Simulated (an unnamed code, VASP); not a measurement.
Zn: VASP beside the unnamed code

Contents of POSCAR:

```
Zn
1.0
    2.5462732267      0.0000000000      0.0000000000
    0.0000000000      2.5462732267      0.0000000000
    0.0000000000      0.0000000000      2.5462732267
Zn
1
Direct
    0.0000000000      0.0000000000      0.0000000000
```

INCAR.step1

```
SYSTEM = Zn
ALGO = Normal
EDIFF = 1E-5
ENCUT = 550
GGA = PE
GGA_COMPAT = .FALSE.
ISMEAR = -1
LASPH = .TRUE.
LCHARG = .FALSE.
LREAL = .FALSE.
LWAVE = .TRUE.
NBANDS = 12
NELM = 120
PREC = Accurate
SIGMA = 0.1
```

File INCAR.step2:

```
SYSTEM = Zn
ALGO = Normal
EDIFF = 1E-6
ENCUT = 550
GGA_COMPAT = .FALSE.
ISIF = 2
ISMEAR = -1
ISTART = 1
LASPH = .TRUE.
LCHARG = .FALSE.
LMIXTAU = .TRUE.
LREAL = .FALSE.
LWAVE = .FALSE.
METAGGA = R2SCAN
NBANDS = 12
NELM = 120
PREC = Accurate
SIGMA = 0.1
```

The input KPOINTS:

```
k-points
0
G
  14 14 14
  0 0 0
```

Input for the unnamed code:

```yaml
crystal:
  lattice:
    - [2.5462732267, 0.0, 0.0]
    - [0.0, 2.5462732267, 0.0]
    - [0.0, 0.0, 2.5462732267]
  atoms:
    - { symbol: Zn, position: [0.0, 0.0, 0.0] }
hamiltonian:
  xc: r2scan
  pseudopotentials:
    kind: paw
    paw:
      Zn: "pseudopotentials/Zn.paw"
basis:
  ecutwfc: 500
  fft_grid_basis: typed
kpoints:
  mp_grid: { grid: [14, 14, 14], shift: [0, 0, 0] }
magnetization:
  spin_polarized: false
scf:
  occupations: { method: fermi_dirac, width: 0.1 }
  lower_state_search: "off"
output:
  stress: true
  write_density: true
  write_potential: true
  elf: true
  volumetric_format: npy
```

Alike in both runs: task single point; functional r2SCAN; k mesh 14 × 14 × 14; occupations fermi-dirac, width 0.1 eV; no spin polarisation.

|  | VASP | unnamed code |
| --- | --- | --- |
| version | VASP 6.6.1 | unnamed code |
| potentials or method | VASP PAW PBE potentials, release 64 (Zn) | plane waves (500 eV) with PAW, scalar-relativistic |
| plane-wave cutoff (eV) | 550 | 500 |
| valence electrons in the cell | 12 | 12 |

```csv
,VASP,unnamed code,unnamed code less VASP
pressure (GPa),3.1,2.9,-0.25
```

VASP's potentials were made for PBE, not for r2SCAN.

Run times:

- unnamed code: 6.4 s of wall time on 1 thread of an Intel Xeon Platinum 8259CL (Skylake/Cascade Lake), started by `dft run input.yaml --threads 1 --pin off --max-ram 3584MiB --backend cpu --events-out ev --progress --plain --runs-dir out`.

Each time is that of a single run on a shared host, so it is rough. A time includes anything else that the run computed. The unnamed code was a development build.
